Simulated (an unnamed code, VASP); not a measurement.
## CaTa3 in VASP and in the unnamed code

```
Ca Ta
1.0
     4.34870    0.00000    0.00000
     0.00000    4.34870    0.00000
     0.00000    0.00000    4.34870
Ca Ta
1 3
Direct
  0.00000 0.00000 0.00000
  0.00000 0.50000 0.50000
  0.50000 0.00000 0.50000
  0.50000 0.50000 0.00000
```

Alike in both runs: functional PBE; k mesh 10 × 10 × 10; occupations gaussian, width 0.1 eV; no spin polarisation.

The unnamed code relaxed the structure, and its values are those at the end. VASP's run is a single point on that final structure, the one shown.

|  | VASP | unnamed code |
| --- | --- | --- |
| version | VASP 6.6.1 | unnamed code |
| potentials or method | VASP PAW PBE potentials, release 64 (Ca_sv, Ta_pv) | scalar-relativistic, plane waves, PAW |
| plane-wave cutoff (eV) | 520 | 420 |
| valence electrons in the cell | 43 | 49 |

The unnamed code gave:

| Property | Result |
| --- | --- |
| gap on the k mesh at the Fermi level (eV) | none |
| pressure (GPa) | 0.0 |

Q: Which values does VASP return?

A: gap on the k mesh at the Fermi level (eV): none; pressure (GPa): 0.1.

A gap of «none» marks a metal or a gap that the smearing closes. The functional is the same, so the differences come from potentials, cutoffs and numerics. VASP's potentials hold 43 valence electrons a cell and the unnamed code's 49, so a difference there can come from the potentials and not from the codes.

Neither program's run includes spin-orbit coupling.

How long it took:

- unnamed code: 34 s of wall time on 1 thread of an Arm Neoverse V1, started by `dft run input.yaml --threads 1 --pin off --max-ram 2560MiB --backend cpu --events-out ev --progress --plain --runs-dir out`.

Each time is that of a single run on a host shared with other jobs, which can slow it. The unnamed code's time covers its whole relaxation, of 4 steps. The unnamed code was a development build.
